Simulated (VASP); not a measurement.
# MgI2 in VASP: notebook, part 2 of 2

VASP 6.6.1.

## (3) Single point, PBEsol+D3(BJ)

This run uses another cell than the first one.

File INCAR:

```
SYSTEM = MgI2
PREC     = Accurate       ! precision mode
ENCUT    = 520            ! plane-wave cutoff, eV
EDIFF    = 1E-6           ! SCF threshold, eV
ISMEAR   = 0              ! smearing method
SIGMA    = 0.03           ! smearing width, eV
LREAL    = .FALSE.        ! projectors in reciprocal space
LASPH    = .TRUE.         ! aspherical terms in the spheres
NELM     = 120            ! most SCF steps
ALGO     = Normal         ! electronic algorithm
ISIF     = 2              ! what is computed and relaxed
LWAVE    = .FALSE.        ! write WAVECAR
LCHARG   = .FALSE.        ! write CHGCAR
LDIPOL   = .TRUE.       
IDIPOL   = 3            
DIPOL    = 0.5 0.5 0.500
GGA      = PS             ! functional
IVDW     = 12             ! dispersion correction
NBANDS   = 15             ! bands
GGA_COMPAT= .FALSE.      
NELMDL   = -8
```

File KPOINTS:

```
regular mesh
0
G
  12 12 1
  0 0 0
```

File POSCAR:

```
MgI2
1.0
    4.2000000000      0.0000000000      0.0000000000
   -2.1000000000      3.6373066959      0.0000000000
    0.0000000000      0.0000000000     17.4000000000
I Mg
2 1
Direct
    0.3333330000      0.6666670000      0.4022988506
    0.6666670000      0.3333330000      0.5977011494
    0.0000000000      0.0000000000      0.5000000000
```

Potentials or basis: VASP PAW PBE potentials, release 64 (I, Mg).

On the command line:

```console
> cat potpaw_PBE.64/I/POTCAR potpaw_PBE.64/Mg/POTCAR > POTCAR
> mpirun -np 1 vasp_std > vasp.out
```

OUTCAR:

```text
SYSTEM = MgI2
   PREC = Accurate
   ENCUT = 520
   EDIFF = 1E-6
   ISMEAR = 0
   LREAL = .FALSE.
   LASPH = .TRUE.
   NELM = 120
   ISIF = 2
   GGA = PS
   IVDW = 12
   NELMDL = -8
 IVDW          = 12

 ion  position               nearest neighbor table
   1  0.333  0.667  0.402-   3 2.96   3 2.96   3 2.96
   2  0.667  0.333  0.598-   3 2.96   3 2.96   3 2.96
   3  0.000  0.000  0.500-   1 2.96   2 2.96   2 2.96   1 2.96   2 2.96   1 2.96

  LATTYP: Found a hexagonal cell.
 ALAT       =     4.2000000000
 C/A-ratio  =     4.1428571429

  Lattice vectors:

 A1 = (   4.2000000000,   0.0000000000,   0.0000000000)
 A2 = (  -2.1000000000,   3.6373066959,   0.0000000000)
 A3 = (   0.0000000000,   0.0000000000,  17.4000000000)

Analysis of symmetry for initial positions (statically):
=====================================================================
 Subroutine PRICEL returns:
 Original cell was already a primitive cell.

 Routine SETGRP: Setting up the symmetry group for a
 hexagonal supercell.

 Subroutine GETGRP returns: Found 12 space group operations
[... 183 lines left out ...]
     11       2.9347      0.00000
     12       3.1074      0.00000
     13       3.4935      0.00000
     14       3.4935      0.00000
[... 311 lines left out ...]
      2     -14.1933      2.00000
      3      -6.1575      2.00000
      4      -5.4853      2.00000
      5      -5.4853      2.00000
      6      -5.0083      2.00000
      7      -3.8928      2.00000
      8      -3.8928      2.00000
      9       1.1615      0.00000
     10       3.1863      0.00000
     11       3.1863      0.00000
     12       4.7612      0.00000
     13       4.8237      0.00000
     14       5.1703      0.00000
     15       5.1703      0.00000

------------------------ aborting loop because EDIFF is reached ----------------------------------------

 vacuum level on the upper side and lower side of the slab       (xc-potential included)        -0.141        -0.141

 Edisp (eV)   -0.56326

 E8    (eV) :    -0.3875

  FORCE on cell =-STRESS in cart. coord.  units (eV):
  Direction    XX          YY          ZZ          XY          YZ          ZX
  --------------------------------------------------------------------------------------
  -------------------------------------------------------------------------------------
  Total      -1.54920    -1.54920    -1.07611    -0.00000     0.00000     0.00000
  in kB      -9.33771    -9.33771    -6.48615    -0.00000     0.00000     0.00000
  external pressure =       -8.39 kB  Pullay stress =        0.00 kB

 VOLUME and BASIS-vectors are now :
 -----------------------------------------------------------------------------
  energy-cutoff  :      520.00
  volume of cell :      265.81
      direct lattice vectors                 reciprocal lattice vectors
     4.200000000  0.000000000  0.000000000     0.238095238  0.137464350  0.000000000
    -2.100000000  3.637306696  0.000000000     0.000000000  0.274928700  0.000000000
     0.000000000  0.000000000 17.400000000     0.000000000  0.000000000  0.057471264

 POSITION                                       TOTAL-FORCE (eV/Angst)
 -----------------------------------------------------------------------------------
     -0.00000      2.42487      7.00000         0.000000     -0.000000      0.312574
      2.10000      1.21243     10.40000        -0.000000      0.000000     -0.312574
      0.00000      0.00000      8.70000        -0.000000      0.000000      0.000000
 -----------------------------------------------------------------------------------
    total drift:                                0.000000     -0.000000      0.000000

  FREE ENERGIE OF THE ION-ELECTRON SYSTEM (eV)
  ---------------------------------------------------
  free  energy   TOTEN  =        -8.9375981178 eV

  energy  without entropy=       -8.9375981178  energy(sigma->0) =       -8.93759812

 vacuum level on the upper side and lower side of the slab         3.212         3.212
```

OSZICAR:

```text
N       E                     dE             d eps       ncg     rms          rms(c)
DAV:   1     0.989422461205E+02    0.98942E+02   -0.46418E+03   570   0.738E+02
DAV:   2     0.386562874261E+01   -0.95077E+02   -0.86499E+02   933   0.122E+02
DAV:   3    -0.816340314630E+01   -0.12029E+02   -0.11916E+02   759   0.501E+01
[... 15 lines left out ...]
DAV:  19    -0.837432753186E+01   -0.10257E-04   -0.10170E-06   576   0.416E-03    0.686E-03
DAV:  20    -0.837433267567E+01   -0.51438E-05   -0.10640E-07   565   0.176E-03    0.591E-03
DAV:  21    -0.837433636765E+01   -0.36920E-05   -0.70969E-08   551   0.120E-03    0.107E-03
DAV:  22    -0.837433921442E+01   -0.28468E-05   -0.59791E-08   537   0.921E-04    0.719E-04
DAV:  23    -0.837433948508E+01   -0.27066E-06   -0.47013E-09   649   0.342E-04
   1 F= -.89375981E+01 E0= -.89375981E+01  d E =-.119177E-20
```

Run time: 2 min. Hardware: 1 thread of Intel Xeon (Emerald Rapids), shared host; peak memory 0.41 GiB.

What came out:

```
Free energy                : -8.9376 eV
Largest force              : 0.313 eV/Å
Band gap on the k mesh     : 3.56 eV (least direct gap 3.87 eV)
Dispersion energy per atom : -0.188 eV
```

Forces on the atoms (eV/Å):
```
I    0.000  0.000  0.313
I    0.000  0.000 -0.313
Mg   0.000  0.000  0.000
```

Levels at points of the mesh, in eV from the valence-band top:
| k point | band 4 | band 5 | band 6 | band 7 | band 8 | band 9 | band 10 | band 11 | band 12 | band 13 |
| --- | --- | --- | --- | --- | --- | --- | --- | --- | --- | --- |
| (0.00, 0.00, 0.00) | -0.64 | -0.25 | -0.25 | 0.00 | 0.00 | 3.87 | 4.78 | 6.09 | 6.26 | 6.65 |
| (0.50, 0.00, 0.00) | -2.76 | -1.32 | -1.10 | -0.68 | -0.43 | 3.56 | 5.35 | 5.63 | 6.55 | 7.31 |

Caveat: the PAW data sets were made with another functional, which shifts forces and pressure a little; spin-orbit coupling is left out, which moves the levels of the heavy elements.

## (4) Single point, PBEsol+D3(BJ)

File INCAR:

```
ALGO     = Normal         # electronic algorithm
DIPOL    = 0.5 0.5 0.284
EDIFF    = 1E-6           # SCF threshold, eV
ENCUT    = 520            # plane-wave cutoff, eV
GGA      = PS             # functional
GGA_COMPAT= F            
IDIPOL   = 3            
ISIF     = 2              # what is computed and relaxed
ISMEAR   = 0              # smearing method
IVDW     = 12             # dispersion correction
LASPH    = T              # aspherical terms in the spheres
LCHARG   = F              # write CHGCAR
LDIPOL   = T            
LREAL    = F              # projectors in reciprocal space
LWAVE    = F              # write WAVECAR
NBANDS   = 15             # bands
NELM     = 120            # most SCF steps
NELMDL   = -8           
PREC     = Accurate       # precision mode
SIGMA    = 0.03           # smearing width, eV
```

File KPOINTS:

```
k-points
0
Gamma
  12 12 1
```

File POSCAR:

```
MgI2
1.0
    4.0703504463      0.0000000000      0.0000000000
   -2.0351752231      3.5250268888      0.0000000000
    0.0000000000      0.0000000000     30.5999999982
I Mg
2 1
Direct
    0.3333333333      0.6666666667      0.2294190513
    0.6666666667      0.3333333333      0.3392083998
    0.0000000000      0.0000000000      0.2843137255
```

On the command line:

```console
> cat potpaw_PBE.64/I/POTCAR potpaw_PBE.64/Mg/POTCAR > POTCAR
> mpirun -np 1 vasp_std > vasp.out
```

Run time: 3.5 min. Hardware: 1 thread of Intel Xeon (Emerald Rapids), shared host; peak memory 0.58 GiB.

The run converged. Its results:

| Quantity | Value |
| --- | --- |
| Free energy | -8.9924 eV |
| Band gap on the k mesh | 3.57 eV (least direct gap 4.11 eV) |
| Dispersion energy per atom | -0.200 eV |

Forces on the atoms (eV/Å):
```
I    0.000  0.000  0.002
I    0.000  0.000 -0.002
Mg   0.000  0.000  0.000
```

Levels at points of the mesh, in eV from the valence-band top:
```
           k point  band 6  band 7  band 8  band 9  band 10  band 11
(0.00, 0.00, 0.00)   -0.29    0.00    0.00    4.12     4.85     5.94
(0.50, 0.00, 0.00)   -1.25   -0.89   -0.54    3.57     5.31     5.38
```

Caveat: the PAW data sets were made with another functional, which shifts forces and pressure a little; spin-orbit coupling is left out, which moves the levels of the heavy elements.
